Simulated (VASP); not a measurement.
The system is B2AsN.

```
N B As
1.0
     2.98865    0.00000    0.00000
     0.00000    2.98865    0.00000
     0.00000    0.00000    4.27447
N B As
1 2 1
Direct
  0.00000 0.00000 0.00000
  0.00000 0.50000 0.80135
  0.50000 0.00000 0.19865
  0.50000 0.50000 0.50000
```

Base run:

* Program: VASP 6.6.1
* Functional: r2SCAN
* Potentials or basis: VASP PAW PBE potentials, release 64 (N, B, As)
* Cutoff: 660 eV
* k mesh: 6 × 6 × 4
* Occupations: fermi-dirac, width 0.02 eV
* Spin: no spin polarisation

Its results: band gap on the k mesh 0.17 eV; pressure 0.9 GPa; largest force 0.056 eV/Å.

The run is repeated on the same cell with these changes: functional from r2SCAN to PBE; cutoff from 660 eV to 600 eV. What comes out?

Band gap on the k mesh zero (filled and empty bands touch); pressure 3.5 GPa; largest force 0.384 eV/Å.

Caveats: some runs use coarse meshes; semilocal functionals underestimate gaps, and a narrow one can read as zero; the PAW data sets were made with another functional, which shifts forces and pressure a little (at least some runs).

Wall time of the runs with 4 atoms in the input: PBE single point, 28 s; r2SCAN single point, 94 s. They ran on one MPI rank of Intel Xeon 8481C. Launch command: `mpirun -np 1 vasp_std > vasp.out`. Each time covers all that its run computed. The hosts were shared, so the times are rough.
